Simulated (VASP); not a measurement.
Write the native input for VASP 6.6.1 that does the following.

| Quantity | Value |
| --- | --- |
| Task | relaxation of the atoms |
| Functional | PBE |
| Potentials or basis | VASP PAW PBE potentials, release 64 (Si, O) |
| Cutoff | 640 eV |
| k mesh | 5 × 5 × 4 |
| Occupations | gaussian, width 0.03 eV |
| Spin | no spin polarisation |
| Tolerance level | tight |
| Purpose | geometry |
| Further INCAR settings | ALGO = Normal; EDIFF = 1e-07; IBRION = 2; EDIFFG = -0.005; NSW = 120 |

The structure of SiO2 lies in POSCAR:

```
SiO2
1.0
    5.0605222284      0.0000000000      0.0000000000
   -2.5302611142      4.3825408062      0.0000000000
    0.0000000000      0.0000000000      5.5413533100
Si O
3 6
Direct
    0.5023910000      0.0048340000     -0.0048940000
    0.5067950000      0.4988700000      0.6634620000
    0.0033870000      0.5027940000      0.3315140000
    0.2055990000      0.7933600000      0.1632890000
    0.2024970000      0.4136510000      0.5008010000
    0.4212180000      0.2125710000      0.8389970000
    0.7922910000      0.2080170000      0.1713040000
    0.7813500000      0.5749300000      0.4977550000
    0.5833550000      0.7923220000      0.8406190000
```

This cell differs from its parent crystal: atoms moved at random.

The input as run:

INCAR

```
SYSTEM = SiO2
GGA      = PE             ! functional
ISMEAR   = 0              ! smearing method
SIGMA    = 0.03           ! smearing width, eV
LWAVE    = .False.        ! write WAVECAR
LCHARG   = .False.        ! write CHGCAR
ISIF     = 2              ! what is computed and relaxed
NSW      = 120            ! ionic steps
PREC     = Accurate       ! precision mode
LASPH    = .True.         ! aspherical terms in the spheres
LREAL    = .False.        ! projectors in reciprocal space
ALGO     = Normal         ! electronic algorithm
EDIFF    = 1E-7           ! SCF threshold, eV
NELM     = 120            ! most SCF steps
GGA_COMPAT= .False.      
IBRION   = 2              ! ionic algorithm
EDIFFG   = -0.005         ! ionic threshold
NELMIN   = 4            
ENCUT    = 640            ! plane-wave cutoff, eV
EFERMI   = MIDGAP       
KPAR     = 8
```

KPOINTS

```
Automatic mesh
0
Gamma
  5 5 4
  0 0 0
```

Potentials or basis: VASP PAW PBE potentials, release 64 (Si, O).

The run is started by

```console
$ cat potpaw_PBE.64/Si/POTCAR potpaw_PBE.64/O/POTCAR > POTCAR
$ mpirun -np 8 vasp_std > vasp.out
```

Results of the run:

| Property | Result |
| --- | --- |
| Energy gained by relaxing | 23.7 meV/atom |
| Ionic steps | 26 |
| Pressure after relaxing | 3.4 GPa |
| Largest force after relaxing | 0.003 eV/Å |
| Band gap on the k mesh | 5.68 eV (least direct gap 5.85 eV) |

Caveat: the cell differs from its parent crystal (atoms moved at random); an odd mesh through Γ misses points on the zone boundary, where band edges can lie.

It took 6.8 min on 8 MPI ranks on Intel(R) Xeon(R) Platinum 8488C (Sapphire Rapids), with other jobs on the host, peak memory 0.43 GiB a rank.
